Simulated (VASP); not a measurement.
# SiO2 (CdI2 type): electric field gradients with PBE

The system is SiO2 (CdI2 type).

```
CELL_PARAMETERS angstrom
2.69843 0.00000 0.00000
-1.34921 2.33691 0.00000
0.00000 0.00000 5.53057
ATOMIC_POSITIONS crystal
Si 0.00000 0.00000 0.00000
O 0.33333 0.66667 0.16556
O 0.66667 0.33333 0.83444
```

* Program: VASP 6.6.1
* Task: electric field gradients
* Functional: PBE
* Potentials or basis: VASP PAW PBE potentials, release 64 (Si, O)
* Cutoff: 520 eV
* k mesh: 16 × 16 × 9
* Occupations: fermi-dirac, width 0.03 eV
* Spin: no spin polarisation
* Dipole correction: no
* Further INCAR settings: ALGO = Normal; EDIFF = 1e-08; NBANDS = 15

- Pressure: 0.4 GPa
- Largest force: 0.014 eV/Å
- Band gap on the k mesh: 6.23 eV (least direct gap 6.71 eV)
- Largest electric field gradient by atom: Si +18.4; O -65.2 V/Å²

Forces on the atoms (eV/Å):
```
Si   0.000  0.000  0.000
O    0.000  0.000  0.014
O    0.000  0.000 -0.014
```

Stress tensor (GPa, compression positive):
```
 0.67  0.00  0.00
 0.00  0.67  0.00
 0.00  0.00 -0.08
```

Levels at points of the mesh, in eV from the valence-band top:
```
           k point  band 5  band 6  band 7  band 8  band 9  band 10  band 11  band 12
(0.00, 0.00, 0.00)   -2.05   -0.99   -0.99   -0.48    6.23     8.37    10.90    13.30
(0.50, 0.00, 0.00)   -3.82   -1.76   -1.39   -0.90    7.91    10.34    12.51    14.45
```

Electric field gradients, principal values (V/Å²):
| atom | least | middle | greatest (by size) |
| --- | --- | --- | --- |
| 1 Si | -9.189 | -9.189 | 18.379 |
| 2 O | 32.593 | 32.597 | -65.189 |
| 3 O | 32.593 | 32.597 | -65.189 |

Wall time 47 s on 1 thread of Intel(R) Xeon(R) 6975P-C (Granite Rapids) (shared host), peak memory 0.22 GiB.

Caveat: without QUAD_EFG the Cq values of the log hold for a quadrupole moment of 1 mb, not for the nuclei. A k mesh can miss the band edges.
